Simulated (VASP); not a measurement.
**SiC: elastic constants with PBE**

SiC:

```
Si C
1.0
     0.00000    2.14476    2.14476
     2.14476    0.00000    2.14476
     2.14476    2.14476    0.00000
Si C
1 1
Direct
  0.00000 0.00000 0.00000
  0.75000 0.75000 0.75000
```

```yaml
Program: VASP 6.6.1
Task: elastic constants
Functional: PBE
Potentials_or_basis: VASP PAW PBE potentials, release 64 (Si, C)
Cutoff: 600 eV
k_mesh: 12 × 12 × 12
Occupations: gaussian, width 0.01 eV
Spin: no spin polarisation
Dipole_correction: no
Ions_in_elastic_constants: relaxed
Further_INCAR_settings: ALGO = Normal; EDIFF = 1e-08; IBRION = 6; POTIM = 0.015; NSW = 1; ISIF = 3
```

* Elastic constants C11, C12, C44: 439, 182, 265 GPa
* Voigt bulk modulus: 268 GPa
* Highest phonon frequency at Γ, LO-TO splitting left out: 831 cm⁻¹

Phonon frequencies in cm⁻¹ (negative: imaginary):
```
              q point        frequencies
(0.000, 0.000, 0.000)  0 0 0 831 831 831
```

Elastic tensor in Voigt notation (GPa, in the Cartesian axes of the cell as first typed):
```
439 182 182   0   0   0
182 439 182   0   0   0
182 182 439   0   0   0
  0   0   0 265   0   0
  0   0   0   0 265   0
  0   0   0   0   0 265
```

Clamped-ion elastic tensor (GPa):
```
439 182 182   0   0   0
182 439 182   0   0   0
182 182 439   0   0   0
  0   0   0 312   0   0
  0   0   0   0 312   0
  0   0   0   0   0 312
```

Run time: 3.8 min on 1 thread of Intel Xeon 6975P-C, with other jobs on the host, peak memory 0.32 GiB.

On the elastic constants: the cell is under a pressure of 14.8 GPa, the mean of the first three numbers on OUTCAR's first "in kB" line. By the convention of its IBRION = 6 tables, VASP leaves the pressure out of the nine constants of the upper-left block (C11, C12, …, C33). The slopes of stress against strain, which give the moduli and decide stability, include it. So 14.8 GPa was added to those nine, and the others, such as C44, are unchanged. That makes C11 439 GPa in place of 425, and the Voigt bulk modulus 268 GPa in place of 253.

Caveat: the cell is under stress, which shifts elastic constants.
